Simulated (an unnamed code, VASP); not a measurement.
La: VASP beside the unnamed code

Contents of INCAR:

```
SYSTEM = La
  ALGO = Normal
  EDIFF = 1E-6
  ENCUT = 520
  GGA = CA
  ISIF = 2
  ISMEAR = -1
  LASPH = .TRUE.
  LCHARG = .FALSE.
  LREAL = .FALSE.
  LWAVE = .FALSE.
  NBANDS = 30
  NELM = 80
  PREC = Accurate
  SIGMA = 0.1
```

Contents of KPOINTS:

```
k-points
0
G
  13 13 4
  0 0 0
```

The input POSCAR:

```
La
1.0
    3.5996230182      0.0000000000      0.0000000000
   -1.7998115091      3.1173649778      0.0000000000
    0.0000000000      0.0000000000     11.5524372057
La
4
Direct
    0.0000000000      1.0000000000      0.0000000000
    1.0000000000      1.0000000000      0.5000000000
    0.3333333333      0.6666666667      0.7500000000
    0.6666666667      0.3333333333      0.2500000000
```

Input for the unnamed code:

```yaml
crystal:
  lattice:
    - [3.5996230182, 0.0, 0.0]
    - [-1.7998115091, 3.1173649778, 0.0]
    - [0.0, 0.0, 11.5524372057]
  atoms:
    - { symbol: La, position: [0.0, 1.0, 0.0] }
    - { symbol: La, position: [1.0, 1.0, 0.5] }
    - { symbol: La, position: [0.3333333333, 0.6666666667, 0.75] }
    - { symbol: La, position: [0.6666666667, 0.3333333333, 0.25] }
hamiltonian:
  xc: lda
  pseudopotentials:
    kind: paw
    paw:
      La: "pseudopotentials/La.paw"
basis:
  ecutwfc: 420
  fft_grid_basis: typed
kpoints:
  mp_grid: { grid: [13, 13, 4], shift: [0, 0, 0] }
magnetization:
  spin_polarized: false
scf:
  occupations: { method: fermi_dirac, width: 0.1 }
  lower_state_search: "off"
output:
  stress: true
```

Alike in both runs: task single point; functional LDA; k mesh 13 × 13 × 4; occupations fermi-dirac, width 0.1 eV; no spin polarisation.

|  | VASP | unnamed code |
| --- | --- | --- |
| version | VASP 6.6.1 | unnamed code |
| potentials or method | VASP PAW LDA potentials, release 64 (La) | plane waves (420 eV) with PAW, scalar-relativistic |
| plane-wave cutoff (eV) | 520 | 420 |
| valence electrons in the cell | 44 | 44 |

```tsv
	VASP	unnamed code	unnamed code less VASP
pressure (GPa)	-0.2	-0.1	+0.09
traceless stress, the component that is largest in VASP (GPa)	0.13	0.14	+0.006
```

The unnamed code warns that its potentials were made for another functional, while VASP's fit it. LDA's correlation is that of Perdew and Zunger in VASP and of Perdew and Wang (1992) in the unnamed code.

Spin-orbit coupling is off throughout.

Time and hardware:

|  | VASP | unnamed code |
| --- | --- | --- |
| wall time | not given | 9.5 s |
| run on | 1 core | 2 threads |
| processor | AMD EPYC 9R45 (Zen 5) | Arm Neoverse V1 |
| launch command | `mpirun -np 1 vasp_std > vasp.out` | `dft run input.yaml --threads 2 --pin off --max-ram 5120MiB --backend cpu --events-out ev --progress --plain --runs-dir out` |

Each time is that of a single run on a shared host, so it is rough. A time includes anything else that the run computed. The unnamed code was a development build.
